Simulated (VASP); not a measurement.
**Fe: single point with PBE**

Fe:

```
Fe
1.0
     0.00000    1.87691    1.87691
     1.87691    0.00000    1.87691
     1.87691    1.87691    0.00000
Fe
1
Direct
  0.00000 0.00000 0.00000
```

This isn't the form of Fe at room conditions, which is bcc.

```yaml
Program: VASP 6.6.1
Task: single point
Functional: PBE
Potentials_or_basis: VASP PAW PBE potentials, release 64 (Fe)
Cutoff: 600 eV
k_mesh: 8 × 8 × 8
Occupations: fermi-dirac, width 0.1 eV
Spin: collinear spin, ferromagnetic start
Starting_moments: "[3.04] μB"
Dipole_correction: no
Further_INCAR_settings: ALGO = Normal; EDIFF = 1e-06; NBANDS = 14
```

```json
{
  "Pressure": "-12.8 GPa",
  "Net moment": "2.70 μB per cell",
  "Site moments": "Fe +2.71 μB",
  "Valence electrons inside the program's atomic spheres": "Fe 6.99"
}
```

Levels at points of the mesh, in eV from the Fermi level:
Spin up:
```
           k point  band 1  band 2  band 3  band 4  band 5  band 6  band 7  band 8  band 9  band 10
(0.00, 0.00, 0.00)   -7.96   -2.46   -2.46   -2.46   -1.66   -1.66   20.90   24.25   24.25    24.25
(0.50, 0.00, 0.00)   -4.59   -2.62   -2.62   -0.85   -0.85   -0.19    5.09   19.59   21.75    21.75
(0.50, 0.50, 0.00)   -4.66   -4.09   -0.99   -0.59   -0.59    2.21    8.18   13.04   13.04    17.58
```
Spin down:
| k point | band 1 | band 2 | band 3 | band 4 | band 5 |
| --- | --- | --- | --- | --- | --- |
| (0.00, 0.00, 0.00) | -7.74 | -0.01 | -0.01 | -0.01 | 1.43 |
| (0.50, 0.00, 0.00) | -3.13 | -0.09 | 0.04 | 0.04 | 2.11 |
| (0.50, 0.50, 0.00) | -2.77 | -2.09 | 2.21 | 2.21 | 2.23 |

Wall time 13 s on 1 thread of Intel(R) Xeon(R) Platinum 8259CL CPU @ 2.50GHz (Skylake/Cascade Lake), on a shared host, peak memory 0.14 GiB.

Caveat: the k points lie up to 0.36 Å⁻¹ apart.
